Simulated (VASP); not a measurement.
Nd2Y2Cl: relaxation of cell and atoms with PBE

Nd2Y2Cl:

```
CELL_PARAMETERS angstrom
2.75094 -4.36766 0.00000
2.75094 4.36766 0.00000
0.00000 0.00000 6.80057
ATOMIC_POSITIONS crystal
Nd 0.50000 0.50000 0.50000
Nd 0.50000 0.50000 0.00000
Y 0.22769 0.77231 0.50000
Y 0.77231 0.22769 0.50000
Cl 0.00000 0.00000 0.50000
```

The cell was generated, and may not be a known phase.

```
Program                : VASP 6.6.1
Task                   : relaxation of cell and atoms
Functional             : PBE
Potentials or basis    : VASP PAW PBE potentials, release 64 (Nd_3, Y_sv, Cl), 4f in core
Cutoff                 : 500 eV
k mesh                 : 4 × 4 × 3
Occupations            : gaussian, width 0.2 eV
Spin                   : no spin polarisation
Dipole correction      : no
Further INCAR settings : ALGO = Normal; EDIFF = 1e-07; IBRION = 2; EDIFFG = -0.08; NSW = 36; ISIF = 3
```

The relaxed volume is 42.18 Å³/atom, the relaxed cell is a = 6.673 Å, b = 6.673 Å, c = 5.834 Å, α = 90.00°, β = 90.00°, γ = 125.71° and the space group after relaxing (to 0.1 Å) is Cmmm (No. 65). The energy gained by relaxing is 1773.7 meV/atom. The ionic steps are 17. The pressure after relaxing is 0.0 GPa. The largest force after relaxing is 0.034 eV/Å and the band gap on the k mesh is zero (an odd number of electrons rules out a gap without spin polarisation).

Forces on the atoms (eV/Å):
```
Nd   0.000  0.000  0.000
Nd   0.000  0.000  0.000
Y    0.000  0.034  0.000
Y    0.000 -0.034  0.000
Cl   0.000  0.000  0.000
```

Step by step:
| step | energy change (eV) | largest force (eV/Å) | pressure (GPa) | volume (Å³) |
| --- | --- | --- | --- | --- |
| 1 | 0.0000 | 7.7236 | 27.28 | 163.42 |
| 2 | -5.4023 | 0.5423 | -2.50 | 303.15 |
| 3 | -5.8134 | 0.9044 | -2.17 | 288.33 |
| 4 | -6.1119 | 1.2053 | -1.86 | 276.72 |
| 5 | -6.8217 | 2.9640 | 1.15 | 218.73 |
| 6 | -6.8189 | 2.8036 | 0.56 | 227.16 |
| 7 | -7.6584 | 2.2183 | -0.77 | 234.51 |
| 8 | -8.1735 | 1.4430 | -2.28 | 242.72 |
| 9 | -8.2197 | 1.1677 | -2.70 | 245.25 |
| 10 | -8.7890 | 0.1145 | -0.71 | 218.41 |
| 11 | -8.7905 | 0.0213 | -0.54 | 217.16 |
| 12 | -8.8501 | 0.0946 | -0.10 | 212.13 |
| 13 | -8.8599 | 0.1400 | 0.19 | 209.46 |
| 14 | -8.8600 | 0.1447 | 0.22 | 209.20 |
| 15 | -8.8656 | 0.1565 | -0.04 | 210.83 |
| 16 | -8.8657 | 0.1579 | -0.07 | 211.04 |
| 17 | -8.8683 | 0.0341 | -0.01 | 210.92 |

Final structure:
```
CELL_PARAMETERS angstrom
3.04440 -5.93757 0.00000
3.04440 5.93757 0.00000
0.00000 0.00000 5.83404
ATOMIC_POSITIONS crystal
Nd 0.50000 0.50000 0.50000
Nd 0.50000 0.50000 0.00000
Y 0.21674 0.78326 0.50000
Y 0.78326 0.21674 0.50000
Cl 0.00000 0.00000 0.50000
```

Levels at points of the mesh, in eV from the Fermi level:
| k point | band 22 | band 23 | band 24 | band 25 | band 26 | band 27 | band 28 | band 29 | band 30 |
| --- | --- | --- | --- | --- | --- | --- | --- | --- | --- |
| (0.00, 0.00, 0.00) | -1.21 | -1.03 | -0.96 | -0.29 | -0.08 | 0.30 | 0.52 | 0.95 | 1.14 |
| (0.50, 0.00, 0.00) | -1.17 | -0.95 | -0.86 | -0.57 | -0.47 | 0.05 | 0.69 | 0.93 | 1.21 |
| (0.50, 0.50, 0.00) | -1.52 | -1.20 | -1.08 | -1.08 | -0.65 | 0.06 | 0.24 | 0.77 | 1.65 |

Wall time 11 min on 1 thread of Intel(R) Xeon(R) 6975P-C (Granite Rapids), with other jobs on the host, peak memory 0.34 GiB.

Caveat: the volume moved by over 15 % at a fixed basis, so the end points are rough; spin-orbit coupling is left out, which moves the levels of the heavy elements; the 4f electrons are frozen in the core, so they carry no moment and show no levels; the run has no spin polarisation; the relaxation stopped at a loose force limit of 0.08 eV/Å, so its end isn't a converged minimum. Spin polarisation is off, so any magnetic state and its effect on volume and gap are missing.
